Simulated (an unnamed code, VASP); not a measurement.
## Two plane-wave programs on TiOs

```xyz
2
Lattice="3.2595 0.8149 0.8149 0.8149 3.2595 0.8149 0.8149 0.8149 3.2595" Properties=species:S:1:pos:R:3 pbc="T T T"
Ti    2.4446    2.4446    2.4446
Os    0.0000    0.0000    0.0000
```

Alike in both runs: task single point; functional PBEsol; k mesh 18 × 18 × 18; occupations gaussian, width 0.15 eV; no spin polarisation.

```csv
,VASP,unnamed code
version,VASP 6.6.1,unnamed code
potentials or method,"VASP PAW PBE potentials, release 64 (Ti_sv, Os)","scalar-relativistic, plane waves, PAW"
plane-wave cutoff (eV),520,420
valence electrons in the cell,20,28
```

```tsv
	VASP	unnamed code	unnamed code less VASP
gap on the k mesh at the Fermi level (eV)	none	none	-
pressure (GPa)	24.9	24.0	-0.92
```

VASP's potentials were made for PBE, not for PBEsol. A gap of «none» marks a metal or a gap that the smearing closes. With one functional, cell and mesh, what is left measures potentials, basis and numerics. VASP's potentials hold 20 valence electrons a cell and the unnamed code's 28, so a difference there can come from the potentials and not from the codes.

Spin-orbit coupling is off throughout.

Time and hardware:

- unnamed code: 5 s of wall time on 1 thread of an Arm Neoverse V1, started by `dft run input.yaml --threads 1 --pin off --max-ram 2560MiB --backend cpu --events-out ev --progress --plain --runs-dir out`.

Each run was timed once on a shared host, so it is rough. A time includes anything else that the run computed. The unnamed code was a development build. These times show the scale of the cost.
